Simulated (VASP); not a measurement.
# Ga (C2/c) in VASP: relaxation of cell and atoms with RPBE

Aim: the relaxation of cell and atoms of Ga with RPBE.

Program: VASP 6.6.1. These are calculated values, not measurements. Logs are shortened: lines on timing, memory, paths and dates and some standing lists are left out, and cuts for length are marked.

## 1. The cell of the first run

Symmetry: C2/c, No. 15, monoclinic system. Conventional cell: a = 2.766 Å, b = 8.053 Å, c = 3.332 Å, α = 90.00°, β = 92.02°, γ = 90.00°. Ga (site symmetry 2) has 10 Ga at 2.69 to 3.33 Å within 3.5 Å.

## 2. Relaxation of cell and atoms, RPBE

INCAR reads:

```
ALGO = Normal ; EDIFF = 1E-6
EDIFFG = -0.01 ; ENCUT = 600
GGA = RP ; IBRION = 2
ISIF = 3 ; ISMEAR = -1
LASPH = T ; LCHARG = F
LREAL = F ; LWAVE = F
NELM = 100 ; NSW = 80
PREC = Accurate ; SIGMA = 0.1
```

KPOINTS reads:

```
k-points
0
Gamma
  12 12 10
```

POSCAR reads:

```
Ga
1.0
    1.3830000000     -4.0265000000      0.0000000000
    1.3830000000      4.0265000000      0.0000000000
   -0.1174500000      0.0000000000      3.3299300000
Ga
2
Direct
    0.8690000000      0.1310000000      0.2500000000
    0.1310000000      0.8690000000      0.7500000000
```

Potentials or basis: VASP PAW PBE potentials, release 64 (Ga_d).

Command:

```bash
cat potpaw_PBE.64/Ga_d/POTCAR > POTCAR
mpirun -np 1 vasp_std > vasp.out
```

OUTCAR:

```text
EDIFF = 1E-6
   EDIFFG = -0.01
   ENCUT = 600
   GGA = RP
   IBRION = 2
   ISIF = 3
   ISMEAR = -1
   LASPH = T
   LREAL = F
   NELM = 100
   NSW = 80
   PREC = Accurate

 ion  position               nearest neighbor table
   1  0.869  0.131  0.250-   2 2.69   2 2.69   2 2.86   2 2.86   2 2.92   2 2.92
   2  0.131  0.869  0.750-   1 2.69   1 2.69   1 2.86   1 2.86   1 2.92   1 2.92

  LATTYP: Found a base centered monoclinic cell.
 ALAT       =     2.7660000000
 B/A-ratio  =     2.9114244396
 C/A-ratio  =     1.2046278548
 COS(beta)  =    -0.0352490928

  Lattice vectors:

 A1 = (   1.3830000000,  -4.0265000000,   0.0000000000)
 A2 = (   1.3830000000,   4.0265000000,   0.0000000000)
 A3 = (  -0.1174500000,   0.0000000000,   3.3299300000)

Analysis of symmetry for initial positions (statically):
=====================================================================
 Subroutine PRICEL returns:
 Original cell was already a primitive cell.

 Routine SETGRP: Setting up the symmetry group for a
 base centered monoclinic supercell.

 Subroutine GETGRP returns: Found  4 space group operations
 (whereof  2 operations were pure point group operations)
 out of a pool of  4 trial point group operations.

The static configuration has the point symmetry S_2 .
 The point group associated with its full space group is C_2h.

Analysis of symmetry for dynamics (positions and initial velocities):
=====================================================================
 Subroutine PRICEL returns:
 Original cell was already a primitive cell.

 Routine SETGRP: Setting up the symmetry group for a
 base centered monoclinic supercell.

 Subroutine GETGRP returns: Found  4 space group operations
 (whereof  2 operations were pure point group operations)
 out of a pool of  4 trial point group operations.

The dynamic configuration has the point symmetry S_2 .
 The point group associated with its full space group is C_2h.

 Subroutine INISYM returns: Found  4 space group operations
 (whereof  2 operations are pure point group operations),
 and found     1 'primitive' translations

----------------------------------------------------------------------------------------

                                     Primitive cell

  volume of cell :      37.0864

  direct lattice vectors                    reciprocal lattice vectors
     1.383000000 -4.026500000  0.000000000     0.361532899 -0.124177325  0.012751631
     1.383000000  4.026500000  0.000000000     0.361532899  0.124177325  0.012751631
    -0.117450000  0.000000000  3.329930000     0.000000000  0.000000000  0.300306613

  length of vectors
     4.257392541  4.257392541  3.332000646     0.382476992  0.382476992  0.300306613

  position of ions in fractional coordinates (direct lattice)
     0.869000000  0.131000000  0.250000000
     0.131000000  0.869000000  0.750000000

  ion indices of the primitive-cell ions
   primitive index   ion index
                 1           1
                 2           2

----------------------------------------------------------------------------------------

 KPOINTS: k-points

Automatic generation of k-mesh.
 Grid dimensions read from file:
 generate k-points for:   12   12   10

 Generating k-lattice:

  Cartesian coordinates                     Fractional coordinates (reciprocal lattice)
     0.030127742 -0.010348110  0.001062636     0.083333333  0.000000000  0.000000000
     0.030127742  0.010348110  0.001062636     0.000000000  0.083333333  0.000000000
     0.000000000  0.000000000  0.030030661     0.000000000  0.000000000  0.100000000

  Length of vectors
     0.031873083  0.031873083  0.030030661

  Shift w.r.t. Gamma in fractional coordinates (k-lattice)
     0.000000000  0.000000000  0.000000000

 Subroutine IBZKPT returns following result:
 ===========================================

 Found    398 irreducible k-points:

 Following reciprocal coordinates:
            Coordinates               Weight
  0.000000  0.000000  0.000000      1.000000
  0.083333  0.000000 -0.000000      4.000000
  0.166667  0.000000 -0.000000      4.000000
  0.250000  0.000000  0.000000      4.000000
  0.333333  0.000000  0.000000      4.000000
  0.416667 -0.000000  0.000000      4.000000
[... 16 lines left out ...]
  0.500000  0.166667 -0.000000      4.000000
 -0.416667  0.166667 -0.000000      4.000000
 [... further k-points ...]
   k-points           NKPTS =    398   k-points in BZ     NKDIM =    398   number of bands    NBANDS=     17
   number of dos      NEDOS =    301   number of ions     NIONS =      2
   total plane-waves  NPLWV =  36288
   dimension x,y,z NGX =    36 NGY =   36 NGZ =   28
   dimension x,y,z NGXF=    72 NGYF=   72 NGZF=   56
   ions per type =               2
   NGX,Y,Z   is equivalent  to a cutoff of  14.06, 14.06, 13.97 a.u.
   NGXF,Y,Z  is equivalent  to a cutoff of  28.12, 28.12, 27.94 a.u.
 SYSTEM =  unknown system
   PREC   = accura    normal or accurate (medium, high low for compatibility)
   ISTART =      0    job   : 0-new  1-cont  2-samecut
   ICHARG =      2    charge: 1-file 2-atom 10-const
   ISPIN  =      1    spin polarized calculation?
   LNONCOLLINEAR =      F non collinear calculations
   LSORBIT =      F    spin-orbit coupling
   LASPH  =      T    aspherical Exc in radial PAW
   ENCUT  =  600.0 eV  44.10 Ry    6.64 a.u.   8.50  8.50  6.65*2*pi/ulx,y,z
   NELM   =    100;   NELMIN=  2; NELMDL= -5     # of ELM steps
   EDIFF  = 0.1E-05   stopping-criterion for ELM
   LREAL  =      F    real-space projection
   EDIFFG = -.1E-01   stopping-criterion for IOM
   NSW    =     80    number of steps for IOM
   IBRION =      2    ionic relax: 0-MD 1-quasi-New 2-CG
   NFREE  =      1    steps in history (QN), initial steepest desc. (CG)
   ISIF   =      3    stress and relaxation
   ISYM   =      2    0-nonsym 1-usesym 2-fastsym
   POTIM  = 0.5000    time-step for ionic-motion
   TEBEG  =    0.0;   TEEND  =   0.0 temperature during run
   PSTRESS=    0.0 pullay stress
   NELECT =      26.0000    total number of electrons
   NUPDOWN=      -1.0000    fix difference up-down
   EMIN   =  10.00;   EMAX   =-10.00  energy-range for DOS
   EFERMI =   0.00;   METHOD = LEGACY
   ISMEAR =    -1;   SIGMA  =   0.10  broadening in eV -4-tet -1-fermi 0-gaus
   EFERMI_NEDOS =   21; number of points for ismear=-14 and -15
   IALGO  =     38    algorithm
   IMIX   =      4    mixing-type and parameters
     AMIX     =   0.40;   BMIX     =  1.00
     AMIX_MAG =   1.60;   BMIX_MAG =  1.00
  volume/ion in A,a.u.               =      18.54       125.14
  Fermi-wavevector in a.u.,A,eV,Ry     =   1.454323  2.748272 28.777086  2.115056
  Thomas-Fermi vector in A             =   2.571487
   LORBIT       =      0    0 simple, 1 ext, 2 COOP (PROOUT), +10 PAW based schemes
   GGA     = RP    functional components
   LHFCALC =     F    Hartree Fock is set to
   AEXX    =    0.0000 exact exchange contribution
   IVDW    =     0    specifies the selected vdW correction
   LEPSILON=     F    determine dielectric tensor
   LRPA    =     F    only Hartree local field effects (RPA)
 conjugate gradient relaxation of ions
 non-spin polarized calculation
  energy-cutoff  :      600.00
  volume of cell :       37.09
 maximum number of plane-waves:      1265
 NGX is ok and might be reduce to    36

--------------------------------------- Ionic step        1  -------------------------------------------

 number of electron      26.0000011 magnetization

 Free energy of the ion-electron system (eV)
  ---------------------------------------------------
  ext. energy  EPLUGINS =         0.00000000
  ---------------------------------------------------
  free energy    TOTEN  =        -5.04440862 eV

  energy without entropy =       -5.01886285  energy(sigma->0) =       -5.03163574

------------------------ aborting loop because EDIFF is reached ----------------------------------------

  FORCE on cell =-STRESS in cart. coord.  units (eV):
  Direction    XX          YY          ZZ          XY          YZ          ZX
  --------------------------------------------------------------------------------------
  -------------------------------------------------------------------------------------
  Total        0.7538033      1.1350629      0.8651901      0.0000000      0.0000000     -0.0404992
  in kB       32.5651912     49.0360572     37.3772303      0.0000000      0.0000000     -1.7496112
  external PRESSURE =      39.6594929 kB  Pullay stress =       0.0000000 kB
[... 89 lines left out ...]
  FREE ENERGIE OF THE ION-ELECTRON SYSTEM (eV)
  ---------------------------------------------------
  free  energy   TOTEN  =        -5.0816932035 eV

  energy  without entropy=       -5.0551111166  energy(sigma->0) =       -5.06840216

[... ionic steps 4 to 31 ...]

--------------------------------------- Ionic step       32  -------------------------------------------

 number of electron      26.0000004 magnetization

------------------------ aborting loop because EDIFF is reached ----------------------------------------

  FORCE on cell =-STRESS in cart. coord.  units (eV):
  Direction    XX          YY          ZZ          XY          YZ          ZX
  --------------------------------------------------------------------------------------
  -------------------------------------------------------------------------------------
  Total        0.0166803      0.0134916      0.0220862      0.0000000      0.0000000      0.0037428
  in kB        0.6685479      0.5407446      0.8852190      0.0000000      0.0000000      0.1500109
  external PRESSURE =       0.6981705 kB  Pullay stress =       0.0000000 kB
[... 57 lines left out ...]
  energy  without entropy=       -5.0636699871  energy(sigma->0) =       -5.07540675

--------------------------------------- Ionic step       34  -------------------------------------------

 number of electron      26.0000004 magnetization

 Free energy of the ion-electron system (eV)
  ---------------------------------------------------
  ext. energy  EPLUGINS =         0.00000000
  ---------------------------------------------------
  free energy    TOTEN  =        -5.08714532 eV

  energy without entropy =       -5.06367649  energy(sigma->0) =       -5.07541090

 E-fermi :   5.1482     XC(G=0): -10.5621

 val. band max:        5.1455808394   @ k =  -0.3333   0.4167   0.3000
 cond. band min:       5.1516115295   @ k =  -0.4167   0.3333   0.3000
 fundamental gap:      0.0060306901
 Fermi energy:         5.1482279955

 k-point     1 :       0.0000    0.0000    0.0000
  band No.  band energies     occupation
      1      -9.9597      2.00000
      2      -9.9254      2.00000
      3      -9.9250      2.00000
      4      -9.8936      2.00000
      5      -9.6809      2.00000
      6      -9.6798      2.00000
[... 9 lines left out ...]
     16      14.1416      0.00000
     17      14.9375      0.00000
[... 443 lines left out ...]
      1      -9.8738      2.00000
      2      -9.8551      2.00000
      3      -9.8444      2.00000
      4      -9.7923      2.00000
      5      -9.7651      2.00000
      6      -9.7333      2.00000
[... 9 lines left out ...]
     16      10.7681      0.00000
     17      13.1996      0.00000

 [... further k-points ...]
[... 5 lines left out ...]
  --------------------------------------------------------------------------------------
  -------------------------------------------------------------------------------------
  Total        0.0017881     -0.0024407      0.0063236      0.0000000      0.0000000      0.0050538
  in kB        0.0716641     -0.0978178      0.2534406      0.0000000      0.0000000      0.2025500
  external PRESSURE =       0.0757623 kB  Pullay stress =       0.0000000 kB
[... 17 lines left out ...]
  FREE ENERGIE OF THE ION-ELECTRON SYSTEM (eV)
  ---------------------------------------------------
  free  energy   TOTEN  =        -5.0871453215 eV

  energy  without entropy=       -5.0636764863  energy(sigma->0) =       -5.07541090

 reached required accuracy - stopping structural energy minimisation
```

Wall time 36 min (1 thread of Intel Xeon 6975P-C (Granite Rapids), shared host); peak memory 0.45 GiB.

What came out:

- Free energy: -5.0871 eV
- Relaxed volume: 19.99 Å³/atom
- Relaxed cell: a = 4.546 Å, b = 4.546 Å, c = 3.273 Å, α = 90.03°, β = 90.03°, γ = 143.78°
- Space group after relaxing (to 0.1 Å): Cmcm (No. 63)
- Energy gained by relaxing: 21.4 meV/atom
- Ionic steps: 34
- Pressure after relaxing: 0.0 GPa
- Band gap on the k mesh: zero (bands 13 and 14 overlap by 8.54 eV)

Forces in eV/Å, atoms in the order of the input:
```
Ga   0.000  0.003  0.000
Ga   0.000 -0.003  0.000
```

The path:
```tsv
step	energy change (eV)	largest force (eV/Å)	pressure (GPa)	volume (Å³)
1	0.0000	0.1910	3.97	37.09
2	-0.0369	0.0691	0.63	39.60
3	-0.0373	0.0340	-0.51	40.61
4	-0.0379	0.0474	-0.16	40.23
5	-0.0380	0.0507	-0.04	40.17
6	-0.0385	0.0291	-0.19	40.13
7	-0.0393	0.0325	0.23	40.00
8	-0.0395	0.0385	-0.29	40.15
9	-0.0395	0.0374	-0.18	40.13
10	-0.0398	0.0254	0.03	40.08
11	-0.0400	0.0124	0.08	40.02
12	-0.0400	0.0047	-0.10	40.07
13	-0.0400	0.0009	0.00	40.10
14	-0.0400	0.0069	-0.20	40.16
15	-0.0401	0.0018	-0.17	40.13
16	-0.0401	0.0049	-0.14	40.12
17	-0.0402	0.0124	-0.04	40.09
18	-0.0402	0.0148	-0.12	40.09
19	-0.0402	0.0199	-0.17	40.07
20	-0.0403	0.0170	0.02	39.99
21	-0.0404	0.0147	0.09	39.92
22	-0.0404	0.0103	0.25	39.79
23	-0.0405	0.0070	0.09	39.78
24	-0.0408	0.0006	0.23	39.74
25	-0.0413	0.0165	0.40	39.67
26	-0.0417	0.0160	0.19	39.75
27	-0.0423	0.0153	-0.02	39.94
28	-0.0420	0.0133	-0.52	40.32
29	-0.0424	0.0151	-0.17	40.06
30	-0.0426	0.0087	-0.13	40.03
31	-0.0427	0.0046	0.06	39.97
32	-0.0427	0.0021	0.07	39.97
33	-0.0427	0.0011	-0.14	39.98
34	-0.0427	0.0028	0.01	39.98
```

Final structure:
```
Ga
1.0
     1.41318   -4.32114    0.02480
     1.41318    4.32114    0.02480
    -0.06294    0.00000    3.27210
Ga
2
Direct
  0.86773 0.13227 0.25000
  0.13227 0.86773 0.75000
```

Caveat: the PAW data sets were made with another functional, which shifts forces and pressure a little. RPBE and its kin give volumes clearly too large for solids.
